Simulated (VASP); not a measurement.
# O in VASP: single point with PBE

Aim: the single point of O with PBE.

All numbers are computed with VASP 6.6.1; they aren't measurements. Logs are shortened: lines on timing, memory, paths and dates and some standing lists are left out, and cuts for length are marked.

### Step 1. The cell of the first run

The cell holds a disordered packing, 16 atoms: a = 7.218 Å, b = 7.218 Å, c = 7.218 Å, α = 90.00°, β = 90.00°, γ = 90.00°.

### Step 2. Single point, PBE, collinear spin, ferromagnetic start

Input file INCAR:

```
SYSTEM = O
ALGO = Normal ; EDIFF = 1E-6
ENCUT = 1000 ; GGA = PE
GGA_COMPAT = .False. ; ISIF = 2
ISMEAR = -1 ; ISPIN = 2
LASPH = .True. ; LCHARG = .False.
LORBIT = 11 ; LREAL = Auto
LWAVE = .False. ; MAGMOM = 1 1 1 1 1 1 1 1 1 1 1 1 1 1 1 1
NBANDS = 66 ; NELM = 200
PREC = Accurate ; SIGMA = 0.02
```

Input file KPOINTS:

```
k-points
0
Gamma
  1 1 1
  0 0 0
```

Input file POSCAR:

```
O
1.0
    7.2176520000      0.0000000000      0.0000000000
    0.0000000000      7.2176520000      0.0000000000
    0.0000000000      0.0000000000      7.2176520000
O
16
Direct
    0.3828349075      0.3160331076      0.4438787685
    0.3250909096      0.2805230270      0.2893044543
    0.4783553237      0.9021739399      0.0652619105
    0.5851584038      0.7714255018      0.0631275839
    0.0809799585      0.6720420215      0.2267430912
    0.0382749578      0.7418653259      0.0791460411
    1.0359526279      0.9790877371      0.5770839952
    0.8801067225      0.9309875270      0.6209364607
    0.8683003299      0.1651755948      0.1700279287
    0.8021209355      0.3013934549      0.2457206698
    0.4501992288      0.7970448791      0.6504512557
    0.4570496528      0.8245969316      0.4836412250
    0.5611158152      0.3460488771      0.8437289470
    0.3949493584      0.3501946448      0.8740191509
   -0.0244718382      0.3846545290      0.7822340615
    0.0141665062      0.4980633009      0.6635215562
```

Potentials or basis: VASP PAW PBE potentials, release 64 (O_h).

On the command line:

```console
cat potpaw_PBE.64/O_h/POTCAR > POTCAR
mpirun -np 1 vasp_gam > vasp.out
```

OUTCAR:

```text
SYSTEM = O
   EDIFF = 1E-6
   ENCUT = 1000
   GGA = PE
   ISIF = 2
   ISMEAR = -1
   ISPIN = 2
   LASPH = .True.
   LORBIT = 11
   LREAL = Auto
   NELM = 200
   PREC = Accurate

 ion  position               nearest neighbor table
   1  0.383  0.316  0.444-   2 1.22
   2  0.325  0.281  0.289-   1 1.22
   3  0.478  0.902  0.065-   4 1.22
   4  0.585  0.771  0.063-   3 1.22
   5  0.081  0.672  0.227-   6 1.22
   6  0.038  0.742  0.079-   5 1.22
[... 8 lines left out ...]
  15  0.976  0.385  0.782-  16 1.22
  16  0.014  0.498  0.664-  15 1.22

  LATTYP: Found a simple cubic cell.
 ALAT       =     7.2176520000

  Lattice vectors:

 A1 = (   7.2176520000,   0.0000000000,   0.0000000000)
 A2 = (   0.0000000000,   7.2176520000,   0.0000000000)
 A3 = (   0.0000000000,   0.0000000000,   7.2176520000)

Analysis of symmetry for initial positions (statically):
=====================================================================
 Subroutine PRICEL returns:
 Original cell was already a primitive cell.

 Routine SETGRP: Setting up the symmetry group for a
 simple cubic supercell.

 Subroutine GETGRP returns: Found  1 space group operations
 (whereof  1 operations were pure point group operations)
 out of a pool of 48 trial point group operations.

The static configuration has the point symmetry C_1 .

Analysis of symmetry for dynamics (positions and initial velocities):
=====================================================================
 Subroutine PRICEL returns:
 Original cell was already a primitive cell.

 Routine SETGRP: Setting up the symmetry group for a
 simple cubic supercell.

 Subroutine GETGRP returns: Found  1 space group operations
 (whereof  1 operations were pure point group operations)
 out of a pool of 48 trial point group operations.

The dynamic configuration has the point symmetry C_1 .

Analysis of structural, dynamic, and magnetic symmetry:
=====================================================================
 Subroutine PRICEL returns:
 Original cell was already a primitive cell.

 Routine SETGRP: Setting up the symmetry group for a
 simple cubic supercell.

 Subroutine GETGRP returns: Found  1 space group operations
 (whereof  1 operations were pure point group operations)
 out of a pool of 48 trial point group operations.

The overall configuration has the point symmetry C_1 .

 Subroutine INISYM returns: Found  1 space group operations
 (whereof  1 operations are pure point group operations),
 and found     1 'primitive' translations

----------------------------------------------------------------------------------------

                                     Primitive cell

  volume of cell :     376.0000

  direct lattice vectors                    reciprocal lattice vectors
     7.217652000  0.000000000  0.000000000     0.138549212  0.000000000  0.000000000
     0.000000000  7.217652000  0.000000000     0.000000000  0.138549212  0.000000000
     0.000000000  0.000000000  7.217652000     0.000000000  0.000000000  0.138549212

  length of vectors
     7.217652000  7.217652000  7.217652000     0.138549212  0.138549212  0.138549212

  position of ions in fractional coordinates (direct lattice)
     0.382834907  0.316033108  0.443878768
     0.325090910  0.280523027  0.289304454
     0.478355324  0.902173940  0.065261910
     0.585158404  0.771425502  0.063127584
     0.080979959  0.672042021  0.226743091
     0.038274958  0.741865326  0.079146041
[... 8 lines left out ...]
     0.975528162  0.384654529  0.782234061
     0.014166506  0.498063301  0.663521556

  ion indices of the primitive-cell ions
   primitive index   ion index
                 1           1
                 2           2
                 3           3
                 4           4
                 5           5
                 6           6
[... 8 lines left out ...]
                15          15
                16          16

----------------------------------------------------------------------------------------

 KPOINTS: k-points

Automatic generation of k-mesh.
 Grid dimensions read from file:
 generate k-points for:    1    1    1

 Generating k-lattice:

  Cartesian coordinates                     Fractional coordinates (reciprocal lattice)
     0.138549212  0.000000000  0.000000000     1.000000000  0.000000000  0.000000000
     0.000000000  0.138549212  0.000000000     0.000000000  1.000000000  0.000000000
     0.000000000  0.000000000  0.138549212     0.000000000  0.000000000  1.000000000

  Length of vectors
     0.138549212  0.138549212  0.138549212

  Shift w.r.t. Gamma in fractional coordinates (k-lattice)
     0.000000000  0.000000000  0.000000000

 Subroutine IBZKPT returns following result:
 ===========================================

 Found      1 irreducible k-points:

 Following reciprocal coordinates:
            Coordinates               Weight
  0.000000  0.000000  0.000000      1.000000
   k-points           NKPTS =      1   k-points in BZ     NKDIM =      1   number of bands    NBANDS=     66
   number of dos      NEDOS =    301   number of ions     NIONS =     16
   total plane-waves  NPLWV = 512000
   dimension x,y,z NGX =    80 NGY =   80 NGZ =   80
   dimension x,y,z NGXF=   160 NGYF=  160 NGZF=  160
   ions per type =              16
   NGX,Y,Z   is equivalent  to a cutoff of  18.43, 18.43, 18.43 a.u.
   NGXF,Y,Z  is equivalent  to a cutoff of  36.85, 36.85, 36.85 a.u.
 SYSTEM =  O
   PREC   = accura    normal or accurate (medium, high low for compatibility)
   ISTART =      0    job   : 0-new  1-cont  2-samecut
   ICHARG =      2    charge: 1-file 2-atom 10-const
   ISPIN  =      2    spin polarized calculation?
   LNONCOLLINEAR =      F non collinear calculations
   LSORBIT =      F    spin-orbit coupling
   LASPH  =      T    aspherical Exc in radial PAW
   ENCUT  = 1000.0 eV  73.50 Ry    8.57 a.u.  18.61 18.61 18.61*2*pi/ulx,y,z
   NELM   =    200;   NELMIN=  2; NELMDL= -5     # of ELM steps
   EDIFF  = 0.1E-05   stopping-criterion for ELM
   LREAL  =      T    real-space projection
   EDIFFG = 0.1E-04   stopping-criterion for IOM
   NSW    =      0    number of steps for IOM
   IBRION =     -1    ionic relax: 0-MD 1-quasi-New 2-CG
   NFREE  =      0    steps in history (QN), initial steepest desc. (CG)
   ISIF   =      2    stress and relaxation
   ISYM   =      2    0-nonsym 1-usesym 2-fastsym
   POTIM  = 0.5000    time-step for ionic-motion
   TEBEG  =    0.0;   TEEND  =   0.0 temperature during run
   PSTRESS=    0.0 pullay stress
   NELECT =      96.0000    total number of electrons
   NUPDOWN=      -1.0000    fix difference up-down
   EMIN   =  10.00;   EMAX   =-10.00  energy-range for DOS
   EFERMI =   0.00;   METHOD = LEGACY
   ISMEAR =    -1;   SIGMA  =   0.02  broadening in eV -4-tet -1-fermi 0-gaus
   EFERMI_NEDOS =   21; number of points for ismear=-14 and -15
   IALGO  =     38    algorithm
   IMIX   =      4    mixing-type and parameters
     AMIX     =   0.40;   BMIX     =  1.00
     AMIX_MAG =   1.60;   BMIX_MAG =  1.00
  volume/ion in A,a.u.               =      23.50       158.59
  Fermi-wavevector in a.u.,A,eV,Ry     =   1.038570  1.962614 14.675633  1.078629
  Thomas-Fermi vector in A             =   2.173061
   LORBIT       =     11    0 simple, 1 ext, 2 COOP (PROOUT), +10 PAW based schemes
   GGA     = PE    functional components
   LHFCALC =     F    Hartree Fock is set to
   AEXX    =    0.0000 exact exchange contribution
   IVDW    =     0    specifies the selected vdW correction
   LEPSILON=     F    determine dielectric tensor
   LRPA    =     F    only Hartree local field effects (RPA)
 spin polarized calculation
  energy-cutoff  :     1000.00
  volume of cell :      376.00
 maximum number of plane-waves:     13541
 NGX is ok and might be reduce to    80

 number of electron      96.0000003 magnetization      16.0000005

 Free energy of the ion-electron system (eV)
  ---------------------------------------------------
  ext. energy  EPLUGINS =         0.00000000
  ---------------------------------------------------
  free energy    TOTEN  =       -80.55967254 eV

  energy without entropy =      -80.55967254  energy(sigma->0) =      -80.55967254

 E-fermi :  -2.8330     XC(G=0):  -6.1606

 val. band max:       -3.3227910027   @ k =   0.0000   0.0000   0.0000
 cond. band min:      -1.4943662064   @ k =   0.0000   0.0000   0.0000
 fundamental gap:      1.8284247964
 Fermi energy:        -2.8329691547

 spin component 1

 k-point     1 :       0.0000    0.0000    0.0000
  band No.  band energies     occupation
      1     -29.3557      1.00000
      2     -29.3327      1.00000
      3     -29.3292      1.00000
      4     -29.3233      1.00000
      5     -29.3117      1.00000
      6     -29.2719      1.00000
[... 52 lines left out ...]
     59       4.4294      0.00000
     60       4.8147      0.00000
 Fermi energy:        -2.8329691547

 spin component 2

 k-point     1 :       0.0000    0.0000    0.0000
  band No.  band energies     occupation
      1     -28.1691      1.00000
      2     -28.1450      1.00000
      3     -28.1410      1.00000
      4     -28.1353      1.00000
      5     -28.1234      1.00000
      6     -28.0821      1.00000
[... 52 lines left out ...]
     59       4.9723      0.00000
     60       5.3161      0.00000
 [bands above 60 left out]

------------------------ aborting loop because EDIFF is reached ----------------------------------------

  FORCE on cell =-STRESS in cart. coord.  units (eV):
  Direction    XX          YY          ZZ          XY          YZ          ZX
  --------------------------------------------------------------------------------------
  -------------------------------------------------------------------------------------
  Total        0.3921251      0.0948616      0.4167416      0.0411897     -0.0997240      0.1195686
  in kB        1.6708883      0.4042159      1.7757817      0.1755140     -0.4249348      0.5094952
  external PRESSURE =       1.2836287 kB  Pullay stress =       0.0000000 kB

 VOLUME and BASIS-vectors are now :
 -----------------------------------------------------------------------------
  energy-cutoff  :     1000.00
  volume of cell :      376.00
      direct lattice vectors                 reciprocal lattice vectors
     7.217652000  0.000000000  0.000000000     0.138549212  0.000000000  0.000000000
     0.000000000  7.217652000  0.000000000     0.000000000  0.138549212  0.000000000
     0.000000000  0.000000000  7.217652000     0.000000000  0.000000000  0.138549212

 POSITION                                       TOTAL-FORCE (eV/Angst)
 -----------------------------------------------------------------------------------
      2.76317      2.28102      3.20376         0.001854     -0.000035      0.015800
      2.34639      2.02472      2.08810        -0.008143     -0.002199     -0.021400
      3.45260      6.51158      0.47104        -0.006715      0.011210      0.001091
      4.22347      5.56788      0.45563         0.013147     -0.016781     -0.001748
      0.58449      4.85057      1.63655         0.009837     -0.013240      0.035540
      0.27626      5.35453      0.57125        -0.007525      0.021749     -0.042523
[... 8 lines left out ...]
      7.04102      2.77630      5.64589        -0.008119     -0.055646      0.058897
      0.10225      3.59485      4.78907         0.005450      0.062457     -0.063912
 -----------------------------------------------------------------------------------
    total drift:                               -0.002241      0.003102     -0.004331

  FREE ENERGIE OF THE ION-ELECTRON SYSTEM (eV)
  ---------------------------------------------------
  free  energy   TOTEN  =       -80.5596725409 eV

  energy  without entropy=      -80.5596725409  energy(sigma->0) =      -80.55967254

 total charge

# of ion       s       p       d       tot
------------------------------------------
    1        1.089   2.219   0.000   3.308
    2        1.090   2.217   0.000   3.307
    3        1.090   2.217   0.000   3.307
    4        1.090   2.217   0.000   3.307
    5        1.089   2.218   0.000   3.308
    6        1.089   2.218   0.000   3.307
[... 8 lines left out ...]
   15        1.090   2.218   0.000   3.308
   16        1.089   2.219   0.000   3.308
--------------------------------------------------
tot         17.435  35.473   0.000  52.908

 magnetization (x)

# of ion       s       p       d       tot
------------------------------------------
    1        0.013   0.606   0.000   0.620
    2        0.014   0.609   0.000   0.623
    3        0.013   0.606   0.000   0.620
    4        0.014   0.608   0.000   0.621
    5        0.014   0.607   0.000   0.621
    6        0.014   0.608   0.000   0.621
[... 8 lines left out ...]
   15        0.013   0.606   0.000   0.619
   16        0.014   0.608   0.000   0.621
--------------------------------------------------
tot          0.217   9.716   0.000   9.933
```

Run time: 3.1 min. Hardware: 1 thread of Intel Xeon Platinum 8259CL at 2.50GHz (Skylake/Cascade Lake), shared host; peak memory 1.2 GiB.

What came out:

```yaml
Free_energy: -80.5597 eV
Pressure: 0.1 GPa
Largest_force: 0.234 eV/Å
Net_moment: 16.00 μB per cell
Site_moments: O +0.62 μB
Valence_electrons_inside_the_program's_atomic_spheres: O 3.31, 3.30 (each value once)
```

Forces in eV/Å, atoms in the order of the input:
```
O    0.002  0.000  0.016
O   -0.008 -0.002 -0.021
O   -0.007  0.011  0.001
O    0.013 -0.017 -0.002
O    0.010 -0.013  0.036
O   -0.008  0.022 -0.043
O   -0.027 -0.009  0.008
O    0.022  0.019  0.005
O   -0.089  0.181  0.102
O    0.093 -0.189 -0.103
O    0.012  0.021 -0.174
O   -0.008 -0.025  0.174
O   -0.023 -0.004  0.017
O    0.021 -0.003 -0.011
O   -0.008 -0.056  0.059
O    0.005  0.062 -0.064
```

Caveat: the k points lie up to 0.87 Å⁻¹ apart, too coarse for converged energies, forces and pressures.
